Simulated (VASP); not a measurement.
# BN (P6_3/mmc) in VASP: single point with PBEsol

Aim: the single point of BN with PBEsol.

All numbers are computed with VASP 6.6.1; they aren't measurements. Logs are shortened: lines on timing, memory, paths and dates and some standing lists are left out, and cuts for length are marked.

## Step 1: The cell of the first run

Symmetry: P6_3/mmc, No. 194, hexagonal system. The conventional cell has a = 2.541 Å, b = 2.541 Å, c = 4.203 Å, α = 90.00°, β = 90.00°, γ = 120.00°. Within 2.0 Å of B (site symmetry -6m2) lie 3 N at 1.47 Å. Within 2.0 Å of N (site symmetry -6m2) lie 3 B at 1.47 Å.

## Step 2: Single point, PBEsol (atoms moved along the polar distortion)

File INCAR:

```
SYSTEM = BN
PREC     = Accurate       ! precision mode
ENCUT    = 600            ! plane-wave cutoff, eV
EDIFF    = 1E-6           ! SCF threshold, eV
ISMEAR   = 0              ! smearing method
SIGMA    = 0.01           ! smearing width, eV
LREAL    = .FALSE.        ! projectors in reciprocal space
LASPH    = .TRUE.         ! aspherical terms in the spheres
NELM     = 120            ! most SCF steps
ALGO     = Normal         ! electronic algorithm
ISIF     = 2              ! what is computed and relaxed
LWAVE    = .FALSE.        ! write WAVECAR
LCHARG   = .FALSE.        ! write CHGCAR
GGA      = PS             ! functional
NBANDS   = 16             ! bands
GGA_COMPAT= .FALSE.
```

File KPOINTS:

```
regular mesh
0
G
  12 12 6
  0 0 0
```

File POSCAR:

```
BN
1.0
    2.5410015227      0.0000000000      0.0000000000
   -1.2705007614      2.2005718697      0.0000000000
    0.0000000000      0.0000000000      4.2032966695
B N
2 2
Direct
    0.3333333333      0.6666666667     -0.0630000000
    0.6666666667      0.3333333333      0.4370000000
    0.3333333333      0.6666666667      0.4370000000
    0.6666666667      0.3333333333      0.9370000000
```

Potentials or basis: VASP PAW PBE potentials, release 64 (B, N).

Started as:

```console
> cat potpaw_PBE.64/B/POTCAR potpaw_PBE.64/N/POTCAR > POTCAR
> mpirun -np 1 vasp_std > vasp.out
```

OUTCAR:

```text
SYSTEM = BN
   PREC = Accurate
   ENCUT = 600
   EDIFF = 1E-6
   ISMEAR = 0
   LREAL = .FALSE.
   LASPH = .TRUE.
   NELM = 120
   ISIF = 2
   GGA = PS

 ion  position               nearest neighbor table
   1  0.333  0.667  0.937-   4 1.47   4 1.47   4 1.47
   2  0.667  0.333  0.437-   3 1.47   3 1.47   3 1.47
   3  0.333  0.667  0.437-   2 1.47   2 1.47   2 1.47
   4  0.667  0.333  0.937-   1 1.47   1 1.47   1 1.47

  LATTYP: Found a hexagonal cell.
 ALAT       =     2.5410015227
 C/A-ratio  =     1.6541889613

  Lattice vectors:

 A1 = (   2.5410015227,   0.0000000000,   0.0000000000)
 A2 = (  -1.2705007614,   2.2005718697,   0.0000000000)
 A3 = (   0.0000000000,   0.0000000000,   4.2032966695)

Analysis of symmetry for initial positions (statically):
=====================================================================
 Subroutine PRICEL returns:
 Original cell was already a primitive cell.

 Routine SETGRP: Setting up the symmetry group for a
 hexagonal supercell.

 Subroutine GETGRP returns: Found 24 space group operations
 (whereof  6 operations were pure point group operations)
 out of a pool of 24 trial point group operations.

The static configuration has the point symmetry C_3v.
 The point group associated with its full space group is D_6h.

Analysis of symmetry for dynamics (positions and initial velocities):
=====================================================================
 Subroutine PRICEL returns:
 Original cell was already a primitive cell.

 Routine SETGRP: Setting up the symmetry group for a
 hexagonal supercell.

 Subroutine GETGRP returns: Found 24 space group operations
 (whereof  6 operations were pure point group operations)
 out of a pool of 24 trial point group operations.

The dynamic configuration has the point symmetry C_3v.
 The point group associated with its full space group is D_6h.

 Subroutine INISYM returns: Found 24 space group operations
 (whereof  6 operations are pure point group operations),
 and found     1 'primitive' translations

----------------------------------------------------------------------------------------

                                     Primitive cell

  volume of cell :      23.5034

  direct lattice vectors                    reciprocal lattice vectors
     2.541001523  0.000000000  0.000000000     0.393545612  0.227213665  0.000000000
    -1.270500761  2.200571870  0.000000000     0.000000000  0.454427330  0.000000000
     0.000000000  0.000000000  4.203296670     0.000000000  0.000000000  0.237908499

  length of vectors
     2.541001523  2.541001523  4.203296670     0.454427330  0.454427330  0.237908499

  position of ions in fractional coordinates (direct lattice)
     0.333333333  0.666666667  0.937000000
     0.666666667  0.333333333  0.437000000
     0.333333333  0.666666667  0.437000000
     0.666666667  0.333333333  0.937000000

  ion indices of the primitive-cell ions
   primitive index   ion index
                 1           1
                 2           2
                 3           3
                 4           4

----------------------------------------------------------------------------------------

 KPOINTS: regular mesh

Automatic generation of k-mesh.
 Grid dimensions read from file:
 generate k-points for:   12   12    6

 Generating k-lattice:

  Cartesian coordinates                     Fractional coordinates (reciprocal lattice)
     0.032795468  0.018934472  0.000000000     0.083333333  0.000000000  0.000000000
     0.000000000  0.037868944  0.000000000     0.000000000  0.083333333  0.000000000
     0.000000000  0.000000000  0.039651416     0.000000000  0.000000000  0.166666667

  Length of vectors
     0.037868944  0.037868944  0.039651416

  Shift w.r.t. Gamma in fractional coordinates (k-lattice)
     0.000000000  0.000000000  0.000000000

 Subroutine IBZKPT returns following result:
 ===========================================

 Found     76 irreducible k-points:

 Following reciprocal coordinates:
            Coordinates               Weight
  0.000000  0.000000  0.000000      1.000000
  0.083333  0.000000  0.000000      6.000000
  0.166667 -0.000000  0.000000      6.000000
  0.250000 -0.000000  0.000000      6.000000
  0.333333 -0.000000  0.000000      6.000000
  0.416667 -0.000000  0.000000      6.000000
[... 16 lines left out ...]
  0.250000 -0.000000  0.166667     12.000000
  0.333333 -0.000000  0.166667     12.000000
 [... further k-points ...]
   k-points           NKPTS =     76   k-points in BZ     NKDIM =     76   number of bands    NBANDS=     16
   number of dos      NEDOS =    301   number of ions     NIONS =      4
   total plane-waves  NPLWV =  14400
   dimension x,y,z NGX =    20 NGY =   20 NGZ =   36
   dimension x,y,z NGXF=    40 NGYF=   40 NGZF=   72
   ions per type =               2   2
   NGX,Y,Z   is equivalent  to a cutoff of  13.09, 13.09, 14.24 a.u.
   NGXF,Y,Z  is equivalent  to a cutoff of  26.17, 26.17, 28.48 a.u.
 SYSTEM =  BN
   PREC   = accura    normal or accurate (medium, high low for compatibility)
   ISTART =      0    job   : 0-new  1-cont  2-samecut
   ICHARG =      2    charge: 1-file 2-atom 10-const
   ISPIN  =      1    spin polarized calculation?
   LNONCOLLINEAR =      F non collinear calculations
   LSORBIT =      F    spin-orbit coupling
   LASPH  =      T    aspherical Exc in radial PAW
   ENCUT  =  600.0 eV  44.10 Ry    6.64 a.u.   5.08  5.08  8.40*2*pi/ulx,y,z
   NELM   =    120;   NELMIN=  2; NELMDL= -5     # of ELM steps
   EDIFF  = 0.1E-05   stopping-criterion for ELM
   LREAL  =      F    real-space projection
   EDIFFG = 0.1E-04   stopping-criterion for IOM
   NSW    =      0    number of steps for IOM
   IBRION =     -1    ionic relax: 0-MD 1-quasi-New 2-CG
   NFREE  =      0    steps in history (QN), initial steepest desc. (CG)
   ISIF   =      2    stress and relaxation
   ISYM   =      2    0-nonsym 1-usesym 2-fastsym
   POTIM  = 0.5000    time-step for ionic-motion
   TEBEG  =    0.0;   TEEND  =   0.0 temperature during run
   PSTRESS=    0.0 pullay stress
   NELECT =      16.0000    total number of electrons
   NUPDOWN=      -1.0000    fix difference up-down
   EMIN   =  10.00;   EMAX   =-10.00  energy-range for DOS
   EFERMI =   0.00;   METHOD = LEGACY
   ISMEAR =     0;   SIGMA  =   0.01  broadening in eV -4-tet -1-fermi 0-gaus
   EFERMI_NEDOS =   21; number of points for ismear=-14 and -15
   IALGO  =     38    algorithm
   IMIX   =      4    mixing-type and parameters
     AMIX     =   0.40;   BMIX     =  1.00
     AMIX_MAG =   1.60;   BMIX_MAG =  1.00
  volume/ion in A,a.u.               =       5.88        39.65
  Fermi-wavevector in a.u.,A,eV,Ry     =   1.440140  2.721470 28.218519  2.074003
  Thomas-Fermi vector in A             =   2.558917
   LORBIT       =      0    0 simple, 1 ext, 2 COOP (PROOUT), +10 PAW based schemes
   GGA     = PS    functional components
   LHFCALC =     F    Hartree Fock is set to
   AEXX    =    0.0000 exact exchange contribution
   IVDW    =     0    specifies the selected vdW correction
   LEPSILON=     F    determine dielectric tensor
   LRPA    =     F    only Hartree local field effects (RPA)
 non-spin polarized calculation
 Gauss-broadening in eV      SIGMA  =   0.01
  energy-cutoff  :      600.00
  volume of cell :       23.50
 maximum number of plane-waves:       801
   NGX = 11   NGY = 11   NGZ = 17

 number of electron      15.9999999 magnetization

 Free energy of the ion-electron system (eV)
  ---------------------------------------------------
  ext. energy  EPLUGINS =         0.00000000
  ---------------------------------------------------
  free energy    TOTEN  =       -34.76668283 eV

  energy without entropy =      -34.76668283  energy(sigma->0) =      -34.76668283

 E-fermi :   8.9162     XC(G=0): -13.0001

 val. band max:        8.8545208288   @ k =   0.0833   0.0833   0.0000
 cond. band min:      11.8710211757   @ k =   0.5000  -0.0000   0.3333
 fundamental gap:      3.0165003468
 Fermi energy:         8.9162086400

 k-point     1 :       0.0000    0.0000    0.0000
  band No.  band energies     occupation
      1     -12.9693      2.00000
      2      -8.6952      2.00000
      3      -2.8444      2.00000
      4       4.5095      2.00000
      5       4.5095      2.00000
      6       5.9576      2.00000
[... 8 lines left out ...]
     15      18.7975      0.00000
     16      22.3201      0.00000

 k-point     2 :       0.0833    0.0000    0.0000
  band No.  band energies     occupation
      1     -12.8222      2.00000
      2      -8.5931      2.00000
      3      -2.6642      2.00000
      4       3.8872      2.00000
      5       4.2181      2.00000
      6       5.4707      2.00000
[... 8 lines left out ...]
     15      19.3470      0.00000
     16      22.0450      0.00000

 k-point     3 :       0.1667   -0.0000    0.0000
  band No.  band energies     occupation
      1     -12.3853      2.00000
      2      -8.3015      2.00000
      3      -2.1300      2.00000
      4       2.3589      2.00000
      5       3.5289      2.00000
      6       4.2203      2.00000
[... 8 lines left out ...]
     15      20.8338      0.00000
     16      21.2821      0.00000

 k-point     4 :       0.2500   -0.0000    0.0000
  band No.  band energies     occupation
      1     -11.6750      2.00000
      2      -7.8784      2.00000
      3      -1.2623      2.00000
      4       0.5141      2.00000
      5       2.6045      2.00000
      6       2.7541      2.00000
[... 8 lines left out ...]
     15      21.3504      0.00000
     16      22.9147      0.00000
[... 324 lines left out ...]
 k-point    22 :       0.1667   -0.0000    0.1667
  band No.  band energies     occupation
      1     -12.2171      2.00000
      2      -8.8281      2.00000
      3      -1.3079      2.00000
      4       2.4986      2.00000
      5       3.6279      2.00000
      6       4.0113      2.00000
[... 8 lines left out ...]
     15      20.6348      0.00000
     16      21.4955      0.00000

 k-point    23 :       0.2500   -0.0000    0.1667
  band No.  band energies     occupation
      1     -11.5126      2.00000
      2      -8.3364      2.00000
      3      -0.7028      2.00000
      4       0.8557      2.00000
      5       2.3416      2.00000
      6       2.8588      2.00000
[... 8 lines left out ...]
     15      21.9520      0.00000
     16      22.7243      0.00000

 k-point    24 :       0.3333   -0.0000    0.1667
  band No.  band energies     occupation
      1     -10.5789      2.00000
      2      -7.8204      2.00000
      3      -1.3871      2.00000
      4       0.6242      2.00000
      5       0.9212      2.00000
      6       2.2098      2.00000
[... 8 lines left out ...]
     15      23.7166      0.00000
     16      24.7626      0.00000

 [... further k-points ...]

------------------------ aborting loop because EDIFF is reached ----------------------------------------

  FORCE on cell =-STRESS in cart. coord.  units (eV):
  Direction    XX          YY          ZZ          XY          YZ          ZX
  --------------------------------------------------------------------------------------
  -------------------------------------------------------------------------------------
  Total        1.0742023      1.0742023     10.0968871     -0.0000000     -0.0000000      0.0000000
  in kB       73.2261414     73.2261414    688.2838119     -0.0000000     -0.0000000      0.0000000
  external PRESSURE =     278.2453649 kB  Pullay stress =       0.0000000 kB

 VOLUME and BASIS-vectors are now :
 -----------------------------------------------------------------------------
  energy-cutoff  :      600.00
  volume of cell :       23.50
      direct lattice vectors                 reciprocal lattice vectors
     2.541001523  0.000000000  0.000000000     0.393545612  0.227213665  0.000000000
    -1.270500761  2.200571870  0.000000000     0.000000000  0.454427330  0.000000000
     0.000000000  0.000000000  4.203296670     0.000000000  0.000000000  0.237908499

 POSITION                                       TOTAL-FORCE (eV/Angst)
 -----------------------------------------------------------------------------------
     -0.00000      1.46705      3.93849         0.000000      0.000000     -0.000000
      1.27050      0.73352      1.83684         0.000000     -0.000000     -0.000000
     -0.00000      1.46705      1.83684         0.000000      0.000000      0.000000
      1.27050      0.73352      3.93849        -0.000000     -0.000000      0.000000
 -----------------------------------------------------------------------------------
    total drift:                               -0.000000      0.000000      0.000006

  FREE ENERGIE OF THE ION-ELECTRON SYSTEM (eV)
  ---------------------------------------------------
  free  energy   TOTEN  =       -34.7666828310 eV

  energy  without entropy=      -34.7666828310  energy(sigma->0) =      -34.76668283
```

Run time: 35 s. Hardware: 1 thread of Intel Xeon (Emerald Rapids), shared host; peak memory 0.15 GiB.

Results:

| Property | Result |
| --- | --- |
| Free energy | -34.7667 eV |
| Pressure | 27.8 GPa |
| Band gap on the k mesh | 3.02 eV (least direct gap 4.68 eV) |

Caveat: the cell differs from its parent crystal (atoms moved along the polar distortion); the stress differs along the axes, from 7 to 69 GPa; the PAW data sets were made with another functional, which shifts forces and pressure a little. A k mesh can miss the band edges.
